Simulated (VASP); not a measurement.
# Cr (Im-3m) in VASP: notebook

Cr is run at these levels: PBE+D3(BJ); tasks: relaxation of cell and atoms, single point.

Everything below comes from runs of VASP 6.6.1. Logs are shortened: lines on timing, memory, paths and dates and some standing lists are left out, and cuts for length are marked.

## 1. The cell of the first run

Symmetry: Im-3m, No. 229, cubic system. The conventional cell has a = 2.969 Å, b = 2.969 Å, c = 2.969 Å, α = 90.00°, β = 90.00°, γ = 90.00°. Within 3.4 Å of Cr (site symmetry m-3m) lie 14 Cr at 2.57 to 2.97 Å.

## 2. Relaxation of cell and atoms, PBE+D3(BJ), collinear spin, antiferromagnetic start

INCAR

```
SYSTEM = Cr
PREC = Accurate ; ENCUT = 500
EDIFF = 1E-7 ; ISMEAR = 0
SIGMA = 0.1 ; LREAL = .FALSE.
LASPH = .TRUE. ; NELM = 200
ALGO = Normal ; ISIF = 3
LWAVE = .FALSE. ; LCHARG = .FALSE.
ISPIN = 2 ; MAGMOM = -1.83 1.83
LORBIT = 11 ; LMAXMIX = 4
GGA = PE ; IVDW = 12
IBRION = 2 ; NSW = 100
EDIFFG = -0.05 ; GGA_COMPAT = .FALSE.
NELMIN = 4
```

KPOINTS

```
Automatic mesh
0
G
  6 6 6
  0 0 0
```

POSCAR

```
Cr
1.0
    2.9688993551      0.0000000000      0.0000000000
    0.0000000000      2.9688993551      0.0000000000
    0.0000000000      0.0000000000      2.9688993551
Cr
2
Direct
    0.0000000000      0.0000000000      0.0000000000
    0.5000000000      0.5000000000      0.5000000000
```

Potentials or basis: VASP PAW PBE potentials, release 64 (Cr_pv).

Command:

```bash
$ cat potpaw_PBE.64/Cr_pv/POTCAR > POTCAR
$ mpirun -np 1 vasp_std > vasp.out
```

OUTCAR:

```text
SYSTEM = Cr
   PREC = Accurate
   ENCUT = 500
   EDIFF = 1E-7
   ISMEAR = 0
   LREAL = .FALSE.
   LASPH = .TRUE.
   NELM = 200
   ISIF = 3
   ISPIN = 2
   LORBIT = 11
   GGA = PE
   IVDW = 12
   IBRION = 2
   NSW = 100
   EDIFFG = -0.05
   NELMIN = 4
 IVDW          = 12

 ion  position               nearest neighbor table
   1  0.000  0.000  0.000-   2 2.57   2 2.57   2 2.57   2 2.57   2 2.57   2 2.57   2 2.57   2 2.57

   2  0.500  0.500  0.500-   1 2.57   1 2.57   1 2.57   1 2.57   1 2.57   1 2.57   1 2.57   1 2.57

  LATTYP: Found a simple cubic cell.
 ALAT       =     2.9688993551

  Lattice vectors:

 A1 = (   2.9688993551,   0.0000000000,   0.0000000000)
 A2 = (   0.0000000000,   2.9688993551,   0.0000000000)
 A3 = (   0.0000000000,   0.0000000000,   2.9688993551)

Analysis of symmetry for initial positions (statically):
=====================================================================
 Subroutine PRICEL returns following result:

  LATTYP: Found a body centered cubic cell.
 ALAT       =     2.9688993551

  Lattice vectors:

 A1 = (   1.4844496776,   1.4844496776,  -1.4844496775)
 A2 = (  -1.4844496776,   1.4844496775,   1.4844496775)
 A3 = (   1.4844496776,  -1.4844496775,   1.4844496776)

   2 primitive cells build up your supercell.

 Routine SETGRP: Setting up the symmetry group for a
 simple cubic supercell.

 Subroutine GETGRP returns: Found 48 space group operations
 (whereof 48 operations were pure point group operations)
 out of a pool of 48 trial point group operations.

The static configuration has the point symmetry O_h .

Analysis of symmetry for dynamics (positions and initial velocities):
=====================================================================
 Subroutine PRICEL returns following result:

  LATTYP: Found a body centered cubic cell.
 ALAT       =     2.9688993551

  Lattice vectors:

 A1 = (   1.4844496776,   1.4844496776,  -1.4844496775)
 A2 = (  -1.4844496776,   1.4844496775,   1.4844496775)
 A3 = (   1.4844496776,  -1.4844496775,   1.4844496776)

   2 primitive cells build up your supercell.

 Routine SETGRP: Setting up the symmetry group for a
 simple cubic supercell.

 Subroutine GETGRP returns: Found 48 space group operations
 (whereof 48 operations were pure point group operations)
 out of a pool of 48 trial point group operations.

The dynamic configuration has the point symmetry O_h .

Analysis of structural, dynamic, and magnetic symmetry:
=====================================================================
 Subroutine PRICEL returns following result:

  LATTYP: Found a body centered cubic cell.
 ALAT       =     2.9688993551

  Lattice vectors:

 A1 = (   1.4844496776,   1.4844496776,  -1.4844496775)
 A2 = (  -1.4844496776,   1.4844496775,   1.4844496775)
 A3 = (   1.4844496776,  -1.4844496775,   1.4844496776)

   2 primitive cells build up your supercell.

 Routine SETGRP: Setting up the symmetry group for a
 simple cubic supercell.

 Subroutine GETGRP returns: Found 48 space group operations
 (whereof 48 operations were pure point group operations)
 out of a pool of 48 trial point group operations.

The overall configuration has the point symmetry O_h .

 Subroutine INISYM returns: Found 48 space group operations
 (whereof 48 operations are pure point group operations),
 and found     2 'primitive' translations

----------------------------------------------------------------------------------------

                                     Primitive cell

  volume of cell :      13.0845

  direct lattice vectors                    reciprocal lattice vectors
     1.484449678  1.484449678 -1.484449678     0.336825160  0.336825160  0.000000000
    -1.484449678  1.484449678  1.484449678    -0.000000000  0.336825160  0.336825160
     1.484449678 -1.484449678  1.484449678     0.336825160  0.000000000  0.336825160

  length of vectors
     2.571142263  2.571142263  2.571142263     0.476342709  0.476342709  0.476342709

  position of ions in fractional coordinates (direct lattice)
     0.000000000  0.000000000  0.000000000

  ion indices of the primitive-cell ions
   primitive index   ion index
                 1           1

----------------------------------------------------------------------------------------

 KPOINTS: Automatic mesh

Automatic generation of k-mesh.
 Grid dimensions read from file:
 generate k-points for:    6    6    6

 Generating k-lattice:

  Cartesian coordinates                     Fractional coordinates (reciprocal lattice)
     0.056137527  0.000000000  0.000000000     0.166666667  0.000000000  0.000000000
     0.000000000  0.056137527  0.000000000     0.000000000  0.166666667  0.000000000
     0.000000000  0.000000000  0.056137527     0.000000000  0.000000000  0.166666667

  Length of vectors
     0.056137527  0.056137527  0.056137527

  Shift w.r.t. Gamma in fractional coordinates (k-lattice)
     0.000000000  0.000000000  0.000000000

 Subroutine IBZKPT returns following result:
 ===========================================

 Found     20 irreducible k-points:

 Following reciprocal coordinates:
            Coordinates               Weight
  0.000000  0.000000  0.000000      1.000000
  0.166667  0.000000  0.000000      6.000000
  0.333333  0.000000  0.000000      6.000000
  0.500000  0.000000  0.000000      3.000000
  0.166667  0.166667  0.000000     12.000000
  0.333333  0.166667  0.000000     24.000000
[... 12 lines left out ...]
  0.500000  0.500000  0.333333      6.000000
  0.500000  0.500000  0.500000      1.000000
   k-points           NKPTS =     20   k-points in BZ     NKDIM =     20   number of bands    NBANDS=     16
   number of dos      NEDOS =    301   number of ions     NIONS =      2
   total plane-waves  NPLWV =  13824
   dimension x,y,z NGX =    24 NGY =   24 NGZ =   24
   dimension x,y,z NGXF=    48 NGYF=   48 NGZF=   48
   ions per type =               2
   NGX,Y,Z   is equivalent  to a cutoff of  13.44, 13.44, 13.44 a.u.
   NGXF,Y,Z  is equivalent  to a cutoff of  26.88, 26.88, 26.88 a.u.
 SYSTEM =  Cr
   PREC   = accura    normal or accurate (medium, high low for compatibility)
   ISTART =      0    job   : 0-new  1-cont  2-samecut
   ICHARG =      2    charge: 1-file 2-atom 10-const
   ISPIN  =      2    spin polarized calculation?
   LNONCOLLINEAR =      F non collinear calculations
   LSORBIT =      F    spin-orbit coupling
   LASPH  =      T    aspherical Exc in radial PAW
   ENCUT  =  500.0 eV  36.75 Ry    6.06 a.u.   5.41  5.41  5.41*2*pi/ulx,y,z
   NELM   =    200;   NELMIN=  4; NELMDL= -5     # of ELM steps
   EDIFF  = 0.1E-06   stopping-criterion for ELM
   LREAL  =      F    real-space projection
   EDIFFG = -.5E-01   stopping-criterion for IOM
   NSW    =    100    number of steps for IOM
   IBRION =      2    ionic relax: 0-MD 1-quasi-New 2-CG
   NFREE  =      1    steps in history (QN), initial steepest desc. (CG)
   ISIF   =      3    stress and relaxation
   ISYM   =      2    0-nonsym 1-usesym 2-fastsym
   POTIM  = 0.5000    time-step for ionic-motion
   TEBEG  =    0.0;   TEEND  =   0.0 temperature during run
   PSTRESS=    0.0 pullay stress
   NELECT =      24.0000    total number of electrons
   NUPDOWN=      -1.0000    fix difference up-down
   EMIN   =  10.00;   EMAX   =-10.00  energy-range for DOS
   EFERMI =   0.00;   METHOD = LEGACY
   ISMEAR =     0;   SIGMA  =   0.10  broadening in eV -4-tet -1-fermi 0-gaus
   EFERMI_NEDOS =   21; number of points for ismear=-14 and -15
   IALGO  =     38    algorithm
   IMIX   =      4    mixing-type and parameters
     AMIX     =   0.40;   BMIX     =  1.00
     AMIX_MAG =   1.60;   BMIX_MAG =  1.00
  volume/ion in A,a.u.               =      13.08        88.30
  Fermi-wavevector in a.u.,A,eV,Ry     =   1.590559  3.005721 34.421077  2.529878
  Thomas-Fermi vector in A             =   2.689235
   LORBIT       =     11    0 simple, 1 ext, 2 COOP (PROOUT), +10 PAW based schemes
   GGA     = PE    functional components
   LHFCALC =     F    Hartree Fock is set to
   AEXX    =    0.0000 exact exchange contribution
   IVDW    =    12    specifies the selected vdW correction
   LEPSILON=     F    determine dielectric tensor
   LRPA    =     F    only Hartree local field effects (RPA)
 conjugate gradient relaxation of ions
 spin polarized calculation
 Gauss-broadening in eV      SIGMA  =   0.10
  energy-cutoff  :      500.00
  volume of cell :       26.17
 maximum number of plane-waves:       691
 NGX is ok and might be reduce to    24

--------------------------------------- Ionic step        1  -------------------------------------------

 number of electron      24.0000016 magnetization      -0.0000000

 number of electron      24.0000016 magnetization       0.0000000

 Free energy of the ion-electron system (eV)
  ---------------------------------------------------
  ext. energy  EPLUGINS =         0.00000000
  ---------------------------------------------------
  free energy    TOTEN  =       -18.93777400 eV

  energy without entropy =      -18.93528665  energy(sigma->0) =      -18.93653032

 E-fermi :   9.3730     XC(G=0): -12.9222

 val. band max:        9.3634282932   @ k =   0.3333   0.0000   0.0000
 cond. band min:       9.5313979940   @ k =   0.5000   0.1667   0.0000
 fundamental gap:      0.1679697008
 Fermi energy:         9.3729881347

 spin component 1

 k-point     1 :       0.0000    0.0000    0.0000
  band No.  band energies     occupation
      1     -34.4515      1.00000
      2     -34.4515      1.00000
      3     -34.4515      1.00000
      4     -32.6222      1.00000
      5     -32.6222      1.00000
      6     -32.6222      1.00000
[... 8 lines left out ...]
     15      11.8404      0.00000
     16      11.8404      0.00000
[... 859 lines left out ...]
  FREE ENERGIE OF THE ION-ELECTRON SYSTEM (eV)
  ---------------------------------------------------
  free  energy   TOTEN  =       -20.0681213320 eV

  energy  without entropy=      -20.0626850774  energy(sigma->0) =      -20.06540320

--------------------------------------- Ionic step        4  -------------------------------------------

 number of electron      24.0000011 magnetization       0.0000000

 number of electron      24.0000011 magnetization      -0.0000000

 Free energy of the ion-electron system (eV)
  ---------------------------------------------------
  ext. energy  EPLUGINS =         0.00000000
  ---------------------------------------------------
  free energy    TOTEN  =       -19.04940268 eV

  energy without entropy =      -19.04393642  energy(sigma->0) =      -19.04666955

 E-fermi :  11.2968     XC(G=0): -13.8424

 val. band max:       11.2470432446   @ k =   0.1667   0.1667   0.0000
 cond. band min:      11.5616737055   @ k =   0.5000   0.1667   0.0000
 fundamental gap:      0.3146304609
 Fermi energy:        11.2968404869

 spin component 1

 k-point     1 :       0.0000    0.0000    0.0000
  band No.  band energies     occupation
      1     -32.0020      1.00000
      2     -32.0020      1.00000
      3     -32.0020      1.00000
      4     -31.3177      1.00000
      5     -31.3177      1.00000
      6     -31.3177      1.00000
[... 8 lines left out ...]
     15      13.9136      0.00000
     16      13.9136      0.00000
[... 768 lines left out ...]
 POSITION                                       TOTAL-FORCE (eV/Angst)
 -----------------------------------------------------------------------------------
      2.82108     -0.00000      2.82108         0.000000     -0.000000      0.000000
      1.41054      1.41054      1.41054        -0.000000      0.000000      0.000000
 -----------------------------------------------------------------------------------
    total drift:                                0.000000      0.000000     -0.000000

  FREE ENERGIE OF THE ION-ELECTRON SYSTEM (eV)
  ---------------------------------------------------
  free  energy   TOTEN  =       -20.0694831558 eV

  energy  without entropy=      -20.0640169007  energy(sigma->0) =      -20.06675003

 reached required accuracy - stopping structural energy minimisation

 total charge

# of ion       s       p       d       tot
------------------------------------------
    1        0.452   6.427   4.242  11.121
    2        0.452   6.427   4.242  11.121
--------------------------------------------------
tot          0.904  12.855   8.484  22.242

 magnetization (x)

# of ion       s       p       d       tot
------------------------------------------
    1       -0.000  -0.000  -0.002  -0.002
    2        0.000   0.000   0.002   0.002
--------------------------------------------------
tot          0.000   0.000   0.000   0.000
```

It took 56 s on 1 thread of Intel Xeon (Emerald Rapids), shared host; peak memory 0.17 GiB.

What came out:

```
Free energy                                           : -20.0695 eV
Relaxed volume                                        : 11.23 Å³/atom
Relaxed cell                                          : a = 2.821 Å, b = 2.821 Å, c = 2.821 Å, α = 90.00°, β = 90.00°, γ = 90.00°
Space group after relaxing (to 0.1 Å)                 : Im-3m (No. 229)
Energy gained by relaxing                             : 131.1 meV/atom
Ionic steps                                           : 4
Pressure after relaxing                               : -0.2 GPa
Band gap on the k mesh                                : zero (filled and empty bands overlap)
Net moment                                            : 0.00 μB per cell
Valence electrons inside the program's atomic spheres : Cr 11.12
Dispersion energy per atom                            : -0.510 eV
```

The path:
```
step  energy change (eV)  largest force (eV/Å)  pressure (GPa)  volume (Å³)
   1              0.0000                0.0000          -19.26        26.17
   2             -0.1222                0.0000           27.13        20.65
   3             -0.2609                0.0000           -2.28        22.62
   4             -0.2623                0.0000           -0.24        22.45
```

Final structure:
```
Cr
1.0
     2.82108    0.00000    0.00000
     0.00000    2.82108    0.00000
     0.00000    0.00000    2.82108
Cr
2
Direct
  0.00000 0.00000 0.00000
  0.50000 0.50000 0.50000
```

Caveat: the moments typed at the start vanished in this run.

## 3. Single point, PBE+D3(BJ)

This run uses another cell than the first one, of 11.24 Å³/atom.

INCAR

```
SYSTEM = Cr
  PREC = Accurate
  ENCUT = 500
  EDIFF = 1E-6
  ISMEAR = 0
  SIGMA = 0.1
  LREAL = .FALSE.
  LASPH = .TRUE.
  NELM = 120
  ALGO = Normal
  ISIF = 2
  LWAVE = .FALSE.
  LCHARG = .TRUE.
  GGA = PE
  IVDW = 12
  LELF = .TRUE.
  LVHAR = .TRUE.
  NBANDS = 19
  GGA_COMPAT = .FALSE.
```

KPOINTS

```
regular mesh
0
G
  14 14 14
  0 0 0
```

POSCAR

```
Cr
1.0
    2.8219861526      0.0000000000      0.0000000000
    0.0000000000      2.8219861526      0.0000000000
    0.0000000000      0.0000000000      2.8219861526
Cr
2
Direct
    0.0000000000      0.0000000000      0.0000000000
    0.5000000000      0.5000000000      0.5000000000
```

Potentials or basis: VASP PAW PBE potentials, release 64 (Cr_pv).

Command:

```bash
$ cat potpaw_PBE.64/Cr_pv/POTCAR > POTCAR
$ mpirun -np 1 vasp_std > vasp.out
```

It took 29 s on 1 thread of Intel Xeon 8481C, shared host; peak memory 0.18 GiB.

The run converged. Its results:

```
Free energy                : -20.0425 eV
Pressure                   : -0.6 GPa
Band gap on the k mesh     : zero (bands 12 and 13 overlap by 1.61 eV)
Dispersion energy per atom : -0.510 eV
```

Levels at points of the mesh, in eV from the Fermi level:
| k point | band 8 | band 9 | band 10 | band 11 | band 12 | band 13 | band 14 | band 15 | band 16 | band 17 |
| --- | --- | --- | --- | --- | --- | --- | --- | --- | --- | --- |
| (0.00, 0.00, 0.00) | -4.52 | -4.52 | -0.98 | -0.98 | -0.98 | 1.14 | 1.14 | 2.50 | 2.50 | 2.50 |
| (0.50, 0.00, 0.00) | -4.05 | -1.93 | -1.93 | -0.46 | -0.46 | -0.46 | -0.46 | 0.66 | 0.66 | 2.62 |
| (0.50, 0.50, 0.00) | -4.61 | -2.59 | -2.59 | 1.15 | 1.15 | 1.15 | 1.15 | 1.50 | 1.50 | 2.91 |
| (0.50, 0.50, 0.50) | -2.43 | -2.43 | -2.43 | -2.43 | -2.43 | 1.56 | 1.56 | 1.56 | 1.56 | 7.08 |

Caveat: the run has no spin polarisation. Spin polarisation is off, so any magnetic state and its effect on volume and gap are missing.

(Part 1 of 2 ends here.)

The gap in the log of VASP goes by the Fermi energy; the results here count the filled bands.